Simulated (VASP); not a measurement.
# Ir: single point with PBEsol

Crystal: Ir.

```
Ir
1.0
     0.00000    1.94850    1.86211
     1.94850    0.00000    1.86211
     1.94850    1.94850    0.00000
Ir
1
Cartesian
  0.0000 0.0000 0.0000
```

This cell differs from its parent crystal: strain +0.015 along x and y, -0.030 along z.

```
Program             : VASP 6.6.1
Task                : single point
Functional          : PBEsol
Potentials or basis : VASP PAW PBE potentials, release 64 (Ir_sv_GW)
Cutoff              : 560 eV
k mesh              : 22 × 22 × 22
Occupations         : gaussian, width 0.15 eV
Spin                : no spin polarisation
```

| Item | Value |
| --- | --- |
| Pressure | -3.8 GPa |
| Band gap on the k mesh | zero (an odd number of electrons rules out a gap without spin polarisation) |

Stress tensor (GPa, compression positive):
```
-9.27  0.00  0.00
 0.00 -9.27  0.00
 0.00  0.00  7.25
```

Levels at points of the mesh, in eV from the Fermi level:
```
           k point  band 6  band 7  band 8  band 9  band 10  band 11
(0.00, 0.00, 0.00)   -4.04   -4.04   -3.47   -1.55    -0.79    13.66
(0.50, 0.00, 0.00)   -4.28   -3.64   -0.77    0.77     1.12     7.30
(0.50, 0.50, 0.00)   -7.37    0.89    1.55    1.55     2.34    10.95
(0.50, 0.00, 0.50)   -7.29    0.91    1.22    1.37     1.78    10.13
```

Wall time 2.9 min on 1 thread of Intel(R) Xeon(R) Platinum 8375C CPU @ 2.90GHz (Ice Lake), with other jobs on the host, peak memory 0.31 GiB.

Caveat: the cell differs from its parent crystal (strain +0.015 along x and y, -0.030 along z); the stress differs along the axes, from -9 to 7 GPa; the PAW data sets were made with another functional, which shifts forces and pressure a little; spin-orbit coupling is left out, which moves the levels of the heavy elements.
